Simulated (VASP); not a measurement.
# Nb (Im-3m) in VASP: further runs, part 2 of 2

VASP 6.6.1.

### 4 Single point, PBE

Input file INCAR:

```
SYSTEM = Nb
ALGO     = Normal         ! electronic algorithm
EDIFF    = 1E-6           ! SCF threshold, eV
ENCUT    = 500            ! plane-wave cutoff, eV
GGA      = PE             ! functional
GGA_COMPAT= .False.      
ISIF     = 2              ! what is computed and relaxed
ISMEAR   = 0              ! smearing method
LASPH    = .True.         ! aspherical terms in the spheres
LCHARG   = .False.        ! write CHGCAR
LREAL    = .False.        ! projectors in reciprocal space
LWAVE    = .False.        ! write WAVECAR
NBANDS   = 12             ! bands
NELM     = 120            ! most SCF steps
PREC     = Accurate       ! precision mode
SIGMA    = 0.1            ! smearing width, eV
```

Input file KPOINTS:

```
k-points
0
Gamma
  24 24 24
  0 0 0
```

Input file POSCAR:

```
Nb
1.0
   -1.6639500000      1.6639500000      1.6639500000
    1.6639500000     -1.6639500000      1.6639500000
    1.6639500000      1.6639500000     -1.6639500000
Nb
1
Direct
    0.0000000000      0.0000000000      0.0000000000
```

Potentials or basis: VASP PAW PBE potentials, release 64 (Nb_sv).

The run is started by

```console
$ cat potpaw_PBE.64/Nb_sv/POTCAR > POTCAR
$ mpirun -np 1 vasp_std > vasp.out
```

OUTCAR:

```text
SYSTEM = Nb
   EDIFF = 1E-6
   ENCUT = 500
   GGA = PE
   ISIF = 2
   ISMEAR = 0
   LASPH = .True.
   LREAL = .False.
   NELM = 120
   PREC = Accurate

 ion  position               nearest neighbor table
   1  0.000  0.000  0.000-

  LATTYP: Found a body centered cubic cell.
 ALAT       =     3.3279000000

  Lattice vectors:

 A1 = (  -1.6639500000,   1.6639500000,   1.6639500000)
 A2 = (   1.6639500000,  -1.6639500000,   1.6639500000)
 A3 = (   1.6639500000,   1.6639500000,  -1.6639500000)

Analysis of symmetry for initial positions (statically):
=====================================================================
 Subroutine PRICEL returns:
 Original cell was already a primitive cell.

 Routine SETGRP: Setting up the symmetry group for a
 body centered cubic supercell.

 Subroutine GETGRP returns: Found 48 space group operations
 (whereof 48 operations were pure point group operations)
 out of a pool of 48 trial point group operations.

The static configuration has the point symmetry O_h .

Analysis of symmetry for dynamics (positions and initial velocities):
[... 158 lines left out ...]
 E-fermi :  10.8652     XC(G=0): -12.3824

 val. band max:       10.8497546067   @ k =   0.2917   0.1250   0.0000
 cond. band min:      10.8673357981   @ k =  -0.1250   0.1667   0.0417
 fundamental gap:      0.0175811915
 Fermi energy:        10.8652010227

 k-point     1 :       0.0000    0.0000    0.0000
  band No.  band energies     occupation
      1     -43.5350      2.00000
      2     -18.8795      2.00000
      3     -18.8795      2.00000
      4     -18.8795      2.00000
      5       4.9616      2.00000
      6      11.2359      0.00000
      7      11.2359      0.00000
      8      11.2359      0.00000
      9      14.0702      0.00000
     10      14.0702      0.00000
     11      25.0189      0.00000
     12      25.0189      0.00000
[... 331 lines left out ...]
 k-point    24 :       0.4583    0.0417    0.0000
  band No.  band energies     occupation
      1     -43.3111      2.00000
      2     -20.1302      2.00000
      3     -19.2840      2.00000
      4     -18.8996      2.00000
      5       7.2891      2.00000
      6       9.2924      2.00000
      7      12.8136      0.00000
      8      14.0677      0.00000
      9      14.8421      0.00000
     10      17.0982      0.00000
     11      22.4749      0.00000
     12      22.6079      0.00000

 [... further k-points ...]
[... 5 lines left out ...]
  --------------------------------------------------------------------------------------
  -------------------------------------------------------------------------------------
  Total       -0.3489113     -0.3489113     -0.3489113      0.0000000      0.0000000     -0.0000000
  in kB      -30.3350535    -30.3350535    -30.3350535      0.0000000      0.0000000     -0.0000000
  external PRESSURE =     -30.3350535 kB  Pullay stress =       0.0000000 kB

 VOLUME and BASIS-vectors are now :
 -----------------------------------------------------------------------------
  energy-cutoff  :      500.00
  volume of cell :       18.43
      direct lattice vectors                 reciprocal lattice vectors
    -1.663950000  1.663950000  1.663950000     0.000000000  0.300489798  0.300489798
     1.663950000 -1.663950000  1.663950000     0.300489798  0.000000000  0.300489798
     1.663950000  1.663950000 -1.663950000     0.300489798  0.300489798  0.000000000

 POSITION                                       TOTAL-FORCE (eV/Angst)
 -----------------------------------------------------------------------------------
      0.00000      0.00000      0.00000         0.000000      0.000000      0.000000
 -----------------------------------------------------------------------------------
    total drift:                                0.000000      0.000000     -0.000000

  FREE ENERGIE OF THE ION-ELECTRON SYSTEM (eV)
  ---------------------------------------------------
  free  energy   TOTEN  =       -10.2170196669 eV

  energy  without entropy=      -10.2092920773  energy(sigma->0) =      -10.21315587
```

OSZICAR:

```text
N       E                     dE             d eps       ncg     rms          rms(c)
DAV:   1     0.112663469186E+03    0.11266E+03   -0.70955E+03  9944   0.104E+03
DAV:   2    -0.602703002266E+01   -0.11869E+03   -0.11450E+03 10792   0.381E+02
DAV:   3    -0.103874914660E+02   -0.43605E+01   -0.41625E+01 14248   0.638E+01
DAV:   4    -0.106503100552E+02   -0.26282E+00   -0.26099E+00 13832   0.143E+01
DAV:   5    -0.106602608241E+02   -0.99508E-02   -0.99469E-02 14368   0.235E+00    0.691E+00
DAV:   6    -0.102576952450E+02    0.40257E+00   -0.61311E-01 15908   0.986E+00    0.239E+00
DAV:   7    -0.102118866517E+02    0.45809E-01   -0.18115E-01 16428   0.532E+00    0.948E-01
DAV:   8    -0.102169608634E+02   -0.50742E-02   -0.11952E-02 11756   0.143E+00    0.454E-02
DAV:   9    -0.102170097411E+02   -0.48878E-04   -0.95361E-04 15780   0.299E-01    0.395E-02
DAV:  10    -0.102170262654E+02   -0.16524E-04   -0.26428E-05 11760   0.660E-02    0.138E-02
DAV:  11    -0.102170199258E+02    0.63396E-05   -0.51795E-06 13192   0.381E-02    0.254E-03
DAV:  12    -0.102170196669E+02    0.25885E-06   -0.16556E-07  6692   0.558E-03
   1 F= -.10217020E+02 E0= -.10213156E+02  d E =-.772759E-02
```

stdout:

```text
POSCAR found type information on POSCAR Nb
 POSCAR found :  1 types and       1 ions
 scaLAPACK will be used
 LDA part: xc-table for (Slater+PW92), standard interpolation
 POSCAR, INCAR and KPOINTS ok, starting setup
 FFT: planning ... GRIDC
 FFT: planning ... GRID_SOFT
 FFT: planning ... GRID
 WAVECAR not read
 entering main loop
```

It took 48 s on 1 thread of Intel Xeon 8481C, shared host; peak memory 0.21 GiB.

What came out:

| Item | Value |
| --- | --- |
| Free energy | -10.2170 eV |
| Pressure | -3.0 GPa |
| Band gap on the k mesh | zero (an odd number of electrons rules out a gap without spin polarisation) |

Levels at points of the mesh, in eV from the Fermi level:
```csv
k point,band 3,band 4,band 5,band 6,band 7,band 8,band 9,band 10
"(0.00, 0.00, 0.00)",-29.74,-29.74,-5.90,0.37,0.37,0.37,3.20,3.20
"(0.50, 0.00, 0.00)",-30.14,-29.76,-3.63,-1.59,2.17,3.22,3.89,6.19
"(0.50, 0.50, 0.50)",-30.61,-30.61,-3.59,-3.59,5.45,5.45,5.45,8.88
```

Caveat: the cell stands under tension.

### 5 Overview

| k mesh | gap on the mesh (eV) | pressure (GPa) |
| --- | --- | --- |
| 6 × 6 × 6 | none | -5.7 |
| 14 × 14 × 14 | none | -2.7 |
| 24 × 24 × 24 | none | -3.0 |

Alike in all rows: task single point; level PBE; potentials or basis VASP PAW PBE potentials, release 64 (Nb_sv); no spin polarisation; cell as given; cutoff (eV) 500; smearing gaussian 0.1 eV.

Caveats: some runs use coarse meshes; the cell stands under tension (at least some runs).

Absolute energies hang on the potentials; compare differences alone.

The gap in the log of VASP goes by the Fermi energy; the results here count the filled bands.